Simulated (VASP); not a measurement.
**Y2Re: single point with PBE**

The system is Y2Re.

```
Y Re
1.0
     0.00000    4.11044    4.11044
     4.11044    0.00000    4.11044
     4.11044    4.11044    0.00000
Y Re
4 2
Direct
  0.62500 0.62500 0.62500
  0.12500 0.62500 0.62500
  0.62500 0.62500 0.12500
  0.62500 0.12500 0.62500
  0.00000 0.00000 0.00000
  0.25000 0.25000 0.25000
```

| Quantity | Value |
| --- | --- |
| Program | VASP 6.6.1 |
| Task | single point |
| Functional | PBE |
| Potentials or basis | VASP PAW PBE potentials, release 64 (Y_sv, Re) |
| Cutoff | 520 eV |
| k mesh | 8 × 8 × 8 |
| Occupations | gaussian, width 0.1 eV |
| Spin | no spin polarisation |
| Dipole correction | no |
| Further INCAR settings | ALGO = Fast; EDIFF = 1e-06; NBANDS = 38 |

```json
{
 "Pressure": "-0.2 GPa",
 "Band gap on the k mesh": "zero (bands 29 and 30 overlap by 0.59 eV)"
}
```

Levels at points of the mesh, in eV from the Fermi level:
| k point | band 25 | band 26 | band 27 | band 28 | band 29 | band 30 | band 31 | band 32 | band 33 | band 34 |
| --- | --- | --- | --- | --- | --- | --- | --- | --- | --- | --- |
| (0.00, 0.00, 0.00) | -1.01 | -1.01 | -0.34 | -0.34 | -0.34 | -0.24 | -0.24 | 1.09 | 1.09 | 1.09 |
| (0.50, 0.00, 0.00) | -1.01 | -1.01 | 0.00 | 0.00 | 0.35 | 0.43 | 0.43 | 0.44 | 0.49 | 0.49 |
| (0.50, 0.50, 0.00) | -0.72 | -0.72 | -0.70 | -0.70 | -0.07 | -0.07 | 0.55 | 0.55 | 1.39 | 1.39 |

Wall time 22 min on 1 thread of Intel(R) Xeon(R) Platinum 8259CL CPU @ 2.50GHz (Skylake/Cascade Lake), with other jobs on the host, peak memory 0.41 GiB.

Caveat: spin-orbit coupling is left out, which moves the levels of the heavy elements.
